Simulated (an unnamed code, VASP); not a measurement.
**Mo6CO: VASP beside the unnamed code**

```
Mo C O
1.0
     4.46954    0.00000    0.00000
    -2.23477    3.87073    0.00000
     0.00000    0.00000   22.25944
Mo C O
6 1 1
Direct
  0.66667 0.33333 0.17970
  0.33333 0.66667 0.22069
  0.00000 0.00000 0.26167
  0.66667 0.33333 0.29901
  0.33333 0.66667 0.33552
  0.00000 0.00000 0.37105
  0.16667 0.33333 0.51346
  0.29643 0.59287 0.53952
```

Alike in both runs: task single point; functional PBE; k mesh 6 × 6 × 1; occupations gaussian, width 0.1 eV; no spin polarisation.

|  | VASP | unnamed code |
| --- | --- | --- |
| version | VASP 6.6.1 | unnamed code |
| potentials or method | VASP PAW PBE potentials, release 64 (Mo_sv, C, O) | scalar-relativistic, plane waves, PAW |
| plane-wave cutoff (eV) | 520 | 420 |
| valence electrons in the cell | 94 | 94 |

The unnamed code gave:

| Property | Result |
| --- | --- |
| gap on the k mesh at the Fermi level (eV) | none |
| rms of the force components (eV/Å) | 0.774 |

Which values does VASP return?

gap on the k mesh at the Fermi level (eV): none; rms of the force components (eV/Å): 0.602.

Atom by atom the forces differ by 0.229 eV/Å (rms over components). A gap of «none» marks a metal or a gap that the smearing closes.

Noted on VASP's run: the standard files for N, O and F lose accuracy on very short bonds.

How long it took:

|  | VASP | unnamed code |
| --- | --- | --- |
| wall time | not given | 4.4 s |
| run on | 1 core | 2 threads |
| processor | Intel Xeon 6975P-C (Granite Rapids) | AMD EPYC 9R45 (Zen 5) |
| launch command | `mpirun -np 1 vasp_std > vasp.out` | `dft run input.yaml --threads 2 --pin off --max-ram 6144MiB --backend cpu --events-out ev --progress --plain --runs-dir out` |

Each time is that of a single run on a shared host, so it is rough. A run may also have computed things that aren't shown. The unnamed code was a development build.
